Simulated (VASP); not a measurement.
Here is a VASP 6.6.1 calculation.

The input INCAR:

```
PREC = Accurate ; ENCUT = 510
EDIFF = 1E-8 ; ISMEAR = 0
SIGMA = 0.01 ; LREAL = F
LASPH = T ; NELM = 120
ALGO = Normal ; ISIF = 2
LWAVE = F ; LCHARG = F
GGA = CA ; IBRION = 8
NSW = 1 ; LEPSILON = T
GGA_COMPAT = F
```

The input KPOINTS:

```
Automatic mesh
0
Gamma
  8 8 8
```

Contents of POSCAR:

```
AlAs
1.0
    0.0000000000      2.8143920090      2.8143920090
    2.8143920090      0.0000000000      2.8143920090
    2.8143920090      2.8143920090      0.0000000000
Al As
1 1
Direct
    0.0000000000      0.0000000000      0.0000000000
    0.2500000000      0.2500000000      0.2500000000
```

Potentials or basis: VASP PAW LDA potentials, release 64 (Al, As_d).

The run is started by

```console
$ cat potpaw_LDA.64/Al/POTCAR potpaw_LDA.64/As_d/POTCAR > POTCAR
$ mpirun -np 1 vasp_std > vasp.out
```

Problem. Predict the electronic dielectric tensor (diagonal).

Solution. 9.96.

Problem. What does it give for the Born charges (mean of the diagonal)?

Solution. Al +2.16; As -2.16 e.

Problem. Estimate the highest phonon frequency at Γ, LO-TO splitting left out.

Solution. 360 cm⁻¹.

Electronic dielectric tensor:
```
9.96 0.00 0.00
0.00 9.96 0.00
0.00 0.00 9.96
```

Time and hardware: the LDA phonon run behind this needed 6.9 min of wall time on one MPI rank of AMD EPYC 9R45 (Zen 5). The host was shared with other jobs, which can slow a run.
